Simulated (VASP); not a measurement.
# Al16Ru15 (a cell with a defect) in VASP: single point with PBE

Aim: the single point of Al16Ru15 (a cell with a defect) with PBE.

All numbers are computed with VASP 6.6.1; they aren't measurements. Logs are shortened: lines on timing, memory, paths and dates and some standing lists are left out, and cuts for length are marked.

### Step 1. The cell of the first run

The cell holds a defect, 31 atoms: a = 8.495 Å, b = 8.495 Å, c = 8.495 Å, α = 60.00°, β = 60.00°, γ = 60.00°.

### Step 2. Single point, PBE

INCAR

```
SYSTEM = Al16Ru15
ALGO     = Normal         ! electronic algorithm
EDIFF    = 1E-7           ! SCF threshold, eV
ENCUT    = 520            ! plane-wave cutoff, eV
GGA      = PE             ! functional
ISIF     = 2              ! what is computed and relaxed
ISMEAR   = 1              ! smearing method
LASPH    = .TRUE.         ! aspherical terms in the spheres
LCHARG   = .FALSE.        ! write CHGCAR
LREAL    = Auto         
LUSENCCL = .FALSE.      
LWAVE    = .FALSE.        ! write WAVECAR
NBANDS   = 150            ! bands
NELM     = 100            ! most SCF steps
PREC     = Accurate       ! precision mode
SIGMA    = 0.1            ! smearing width, eV
```

KPOINTS

```
k-points
0
G
  4 4 4
  0 0 0
```

POSCAR

```
Al16Ru15
1.0
    0.0000000000      6.0068828200      6.0068828200
    6.0068828200      0.0000000000      6.0068828200
    6.0068828200      6.0068828200      0.0000000000
Al Ru
16 15
Direct
    0.0030434200      0.0046701400     -0.0174012800
    0.2495478900      0.2510664100      0.2179293400
    0.0028128200      0.0044213500      0.5094872700
    0.2495391900      0.2510736600      0.7814529400
    0.0012007000      0.4994151000     -0.0005089300
    0.2593481000      0.7343280200      0.2528881500
   -0.0322915200      0.5329039400      0.4992441000
    0.2395539200      0.7678726500      0.7460045900
    0.4977609400      0.0028537100     -0.0005178100
    0.7327339400      0.2610666900      0.2528181900
    0.5311321800     -0.0305176300      0.4992300400
    0.7662795300      0.2412733900      0.7459500800
    0.4961914200      0.4978017400      0.0161148100
    0.7494847100      0.7511302800      0.2513308800
    0.4959442400      0.4975712000      0.4896903300
    0.7494726500      0.7511429600      0.7476156700
    0.1129475700      0.1146306100      0.1361569000
    0.2493456300      0.2512537200      0.4999316100
    0.3859847000      0.3876667600      0.8631195400
    0.1234544900      0.6216866700      0.1287831800
    0.3755351000      0.8805181800      0.3733408500
    0.1232747000      0.6216661500      0.6256037800
    0.3756893500      0.8805349700      0.8699357900
    0.6200914800      0.1250794200      0.1287845100
    0.8789237900      0.3771586900      0.3733102000
    0.6200749000      0.1249250500      0.6255471400
    0.8789434700      0.3773392800      0.8699349800
    0.6251887300      0.6268797900      0.1238163700
    0.8859878400      0.8877318200      0.3629490800
    0.6128817900      0.6146278000      0.6360537200
    0.8737409500      0.8754319800      0.8752646700
```

Potentials or basis: VASP PAW PBE potentials, release 64 (Al, Ru_pv).

On the command line:

```console
cat potpaw_PBE.64/Al/POTCAR potpaw_PBE.64/Ru_pv/POTCAR > POTCAR
mpirun -np 1 vasp_std > vasp.out
```

OUTCAR:

```text
SYSTEM = Al16Ru15
   EDIFF = 1E-7
   ENCUT = 520
   GGA = PE
   ISIF = 2
   ISMEAR = 1
   LASPH = .TRUE.
   LREAL = Auto
   NELM = 100
   PREC = Accurate

 ion  position               nearest neighbor table
   1  0.003  0.005  0.983-  31 2.54  23 2.59  27 2.59  17 2.60  29 2.64  24 2.66  20 2.66   8 2.84
                            12 2.84   4 2.99  14 3.05   6 3.16  10 3.16
   2  0.250  0.251  0.218-  18 2.40  17 2.48  19 2.48  24 2.59  21 2.59  20 2.59  25 2.59   9 2.81
                             5 2.81   3 2.99  13 2.99
   3  0.003  0.004  0.509-  31 2.54  21 2.59  25 2.59  17 2.60  29 2.64  26 2.66  22 2.66   8 2.84
                            12 2.84   2 2.99  16 3.05   6 3.16  10 3.17
   4  0.250  0.251  0.781-  18 2.39  17 2.47  19 2.47  26 2.59  23 2.59  22 2.59  27 2.59   9 2.81
                             5 2.81   1 2.99  15 2.99
   5  0.001  0.499  0.999-  20 2.59  25 2.59  22 2.59  27 2.59  28 2.61  31 2.61  19 2.67  17 2.67
                             4 2.81   2 2.81  14 3.02  16 3.03   8 3.05  10 3.05
   6  0.259  0.734  0.253-  28 2.54  20 2.59  22 2.59  29 2.60  17 2.64  21 2.66  23 2.66  13 2.84
                            15 2.84   7 2.99   9 3.05   1 3.16   3 3.16
   7  0.968  0.533  0.499-  18 2.39  30 2.48  29 2.48  20 2.59  25 2.59  22 2.59  27 2.59  14 2.81
                            16 2.81  12 2.99   6 2.99
   8  0.240  0.768  0.746-  31 2.54  21 2.59  23 2.59  30 2.60  19 2.64  20 2.66  22 2.66   3 2.84
                             1 2.84  11 2.99   5 3.05  15 3.16  13 3.17
   9  0.498  0.003  0.999-  24 2.59  21 2.59  26 2.59  23 2.59  28 2.61  31 2.61  19 2.67  17 2.67
                             4 2.81   2 2.81  14 3.02  16 3.02  12 3.05   6 3.05
  10  0.733  0.261  0.253-  28 2.54  24 2.59  26 2.59  29 2.60  17 2.64  25 2.66  27 2.66  13 2.84
                            15 2.84  11 2.99   5 3.05   1 3.16   3 3.17
  11  0.531  0.969  0.499-  18 2.39  30 2.48  29 2.48  24 2.59  21 2.59  26 2.59  23 2.59  14 2.81
                            16 2.81  10 2.99   8 2.99
  12  0.766  0.241  0.746-  31 2.54  25 2.59  27 2.59  30 2.60  19 2.64  24 2.66  26 2.66   3 2.84
                             1 2.84   7 2.99   9 3.05  15 3.16  13 3.16
  13  0.496  0.498  0.016-  28 2.54  24 2.59  20 2.59  19 2.60  30 2.64  23 2.66  27 2.66  10 2.84
                             6 2.84   2 2.99  16 3.05  12 3.16   8 3.17
  14  0.749  0.751  0.251-  24 2.59  21 2.59  20 2.59  25 2.59  28 2.61  31 2.61  29 2.67  30 2.67
                             7 2.81  11 2.81   5 3.02   9 3.02   1 3.05  15 3.05
  15  0.496  0.498  0.490-  28 2.54  26 2.59  22 2.59  19 2.60  30 2.64  21 2.66  25 2.66  10 2.84
                             6 2.84   4 2.99  14 3.05  12 3.16   8 3.16
  16  0.749  0.751  0.748-  26 2.59  23 2.59  22 2.59  27 2.59  28 2.61  31 2.61  29 2.67  30 2.67
                             7 2.81  11 2.81   9 3.02   5 3.03   3 3.05  13 3.05
  17  0.113  0.115  0.136-   4 2.47   2 2.48   3 2.60   1 2.60  10 2.64   6 2.64   5 2.67   9 2.67
                            29 2.73  25 3.01  21 3.01  27 3.01  23 3.01  19 3.28
  18  0.249  0.251  0.500-   4 2.39   7 2.39  11 2.39   2 2.40  27 3.32  22 3.32  23 3.32  26 3.32
                            25 3.33  20 3.33  21 3.33  24 3.33
  19  0.386  0.388  0.863-   4 2.47   2 2.48  13 2.60  15 2.60   8 2.64  12 2.64   5 2.67   9 2.67
                            30 2.73  20 3.01  24 3.01  22 3.01  26 3.01  17 3.28
  20  0.123  0.622  0.129-   7 2.59   2 2.59   6 2.59  13 2.59   5 2.59  14 2.59   8 2.66   1 2.66
                            25 2.94  19 3.01  29 3.01  31 3.02  23 3.07  18 3.33
  21  0.376  0.881  0.373-  11 2.59   2 2.59   8 2.59   3 2.59   9 2.59  14 2.59   6 2.66  15 2.66
                            24 2.94  17 3.01  30 3.01  28 3.02  22 3.07  18 3.33
  22  0.123  0.622  0.626-   4 2.59  15 2.59   7 2.59   6 2.59  16 2.59   5 2.59   3 2.66   8 2.66
[... 243 lines left out ...]
   LRPA    =     F    only Hartree local field effects (RPA)
 non-spin polarized calculation
 Methfessel and Paxton  Order N= 1 SIGMA  =   0.10
  energy-cutoff  :      520.00
  volume of cell :      433.49
 maximum number of plane-waves:     11708
   NGX = 31   NGY = 31   NGZ = 31

 number of electron     257.9999995 magnetization

 Free energy of the ion-electron system (eV)
  ---------------------------------------------------
  ext. energy  EPLUGINS =         0.00000000
  ---------------------------------------------------
  free energy    TOTEN  =      -215.26971574 eV

  energy without entropy =     -215.28174744  energy(sigma->0) =     -215.27372630

 E-fermi :  10.0903     XC(G=0): -12.2549

 val. band max:       10.0828719801   @ k =   0.0000   0.2500   0.0000
 cond. band min:      10.1121465879   @ k =   0.2500   0.0000  -0.2500
 fundamental gap:      0.0292746078
 Fermi energy:        10.0902695688

 k-point     1 :       0.0000    0.0000    0.0000
  band No.  band energies     occupation
      1     -31.9711      2.00000
      2     -31.9296      2.00000
      3     -31.8740      2.00000
      4     -31.8738      2.00000
      5     -31.8614      2.00000
      6     -31.8612      2.00000
[... 3445 lines left out ...]
    140      12.2384      0.00000
    141      12.2839      0.00000

 [... further k-points ...]

 [bands above 141 left out]

------------------------ aborting loop because EDIFF is reached ----------------------------------------

  FORCE on cell =-STRESS in cart. coord.  units (eV):
  Direction    XX          YY          ZZ          XY          YZ          ZX
  --------------------------------------------------------------------------------------
  -------------------------------------------------------------------------------------
  Total        2.3190949      2.3186939     -2.7929177      0.0012904      0.0008649     -0.0001646
  in kB        8.5713972      8.5699154    -10.3226512      0.0047693      0.0031967     -0.0006084
  external PRESSURE =       2.2728871 kB  Pullay stress =       0.0000000 kB

 VOLUME and BASIS-vectors are now :
 -----------------------------------------------------------------------------
  energy-cutoff  :      520.00
  volume of cell :      433.49
      direct lattice vectors                 reciprocal lattice vectors
     0.000000000  6.006882820  6.006882820    -0.083237848  0.083237848  0.083237848
     6.006882820  0.000000000  6.006882820     0.083237848 -0.083237848  0.083237848
     6.006882820  6.006882820  0.000000000     0.083237848  0.083237848 -0.083237848

 POSITION                                       TOTAL-FORCE (eV/Angst)
 -----------------------------------------------------------------------------------
      5.93041      5.92064      0.04633         0.083264      0.083232     -0.044504
      2.81720      2.80808      3.00713        -0.034728     -0.039802      0.000823
      3.08699      3.07733      0.04345        -0.081511     -0.081109     -0.036242
      6.20227      6.19305      3.00712         0.052055      0.048271      0.000874
      9.00375      6.01104      3.00714        -0.073828      0.072180      0.000643
      5.93009      3.07694      5.96890         0.083855     -0.082720      0.040702
[... 23 lines left out ...]
      7.51270      7.50221      7.37351        -0.006544     -0.004030     -0.022353
     10.51623     10.50607     10.50708        -0.001217      0.000248     -0.031278
 -----------------------------------------------------------------------------------
    total drift:                               -0.005681      0.007923     -0.005626

  FREE ENERGIE OF THE ION-ELECTRON SYSTEM (eV)
  ---------------------------------------------------
  free  energy   TOTEN  =      -215.2697157370 eV

  energy  without entropy=     -215.2817474398  energy(sigma->0) =     -215.27372630
```

Run time: 19 min. Hardware: 1 × NVIDIA H100 80GB with 1 thread of AMD EPYC 7R13 (Zen 3), shared host; peak memory 2.5 GiB.

What came out:

* Free energy: -215.2697 eV
* Pressure: 0.2 GPa
* Largest force: 0.126 eV/Å
* Band gap on the k mesh: zero (bands 129 and 130 overlap by 0.27 eV)

Forces in eV/Å, atoms in the order of the input:
```
Al   0.083  0.083 -0.045
Al  -0.035 -0.040  0.001
Al  -0.082 -0.081 -0.036
Al   0.052  0.048  0.001
Al  -0.074  0.072  0.001
Al   0.084 -0.083  0.041
Al   0.055 -0.043  0.000
Al  -0.080  0.081 -0.042
Al   0.071 -0.074  0.000
Al  -0.081  0.082  0.041
Al  -0.040  0.053  0.001
Al   0.084 -0.083 -0.042
Al  -0.082 -0.080  0.036
Al   0.065  0.069  0.000
Al   0.082  0.083  0.044
Al  -0.067 -0.064  0.000
Ru  -0.007 -0.004 -0.028
Ru  -0.028 -0.014 -0.001
Ru  -0.007 -0.004  0.026
Ru   0.008  0.020  0.047
Ru   0.020  0.003 -0.047
Ru  -0.024  0.002  0.050
Ru   0.008 -0.024 -0.047
Ru   0.020  0.002  0.048
Ru   0.007  0.021 -0.045
Ru   0.007 -0.024  0.048
Ru  -0.025  0.003 -0.048
Ru  -0.001  0.000  0.031
Ru  -0.007 -0.004  0.021
Ru  -0.007 -0.004 -0.022
Ru  -0.001  0.000 -0.031
```

Stress tensor (GPa, compression positive):
```
 0.86  0.00  0.00
 0.00  0.86  0.00
 0.00  0.00 -1.03
```

The gap in the log of VASP goes by the Fermi energy; the results here count the filled bands.